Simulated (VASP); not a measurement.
A run of VASP 6.6.1:

File INCAR:

```
  PREC = Accurate
  ENCUT = 520
  EDIFF = 1E-6
  ISMEAR = 0
  SIGMA = 0.02
  LREAL = F
  LASPH = T
  NELM = 80
  ALGO = Normal
  ISIF = 2
  LWAVE = F
  LCHARG = F
  GGA = PE
  IVDW = 12
  NBANDS = 35
```

KPOINTS

```
Automatic mesh
0
Gamma
  12 12 4
```

File POSCAR:

```
WS2
1.0
    3.0977723149      0.0000000000      0.0000000000
   -1.5488861575      2.6827495199      0.0000000000
    0.0000000000      0.0000000000     11.4605132698
W S
2 4
Direct
    0.3333333333      0.6666666667      0.7499864861
    0.6666666667      0.3333333333      0.2500135139
    0.3333333333      0.6666666667      0.1121481808
    0.6666666667      0.3333333333      0.6121228923
    0.3333333333      0.6666666667      0.3878771077
    0.6666666667      0.3333333333      0.8878518192
```

Potentials or basis: VASP PAW PBE potentials, release 64 (W_sv, S).

The run is started by

```bash
$ cat potpaw_PBE.64/W_sv/POTCAR potpaw_PBE.64/S/POTCAR > POTCAR
$ mpirun -np 1 vasp_std > vasp.out
```

Hardware: 1 thread of Intel(R) Xeon(R) 6975P-C (Granite Rapids), with other jobs on the host.

Problem. How long does it take, and how much memory?

Solution. It took 88 s on 1 thread of Intel(R) Xeon(R) 6975P-C (Granite Rapids), with other jobs on the host, peak memory 0.33 GiB. Counts: scf iterations 16, k points 69.
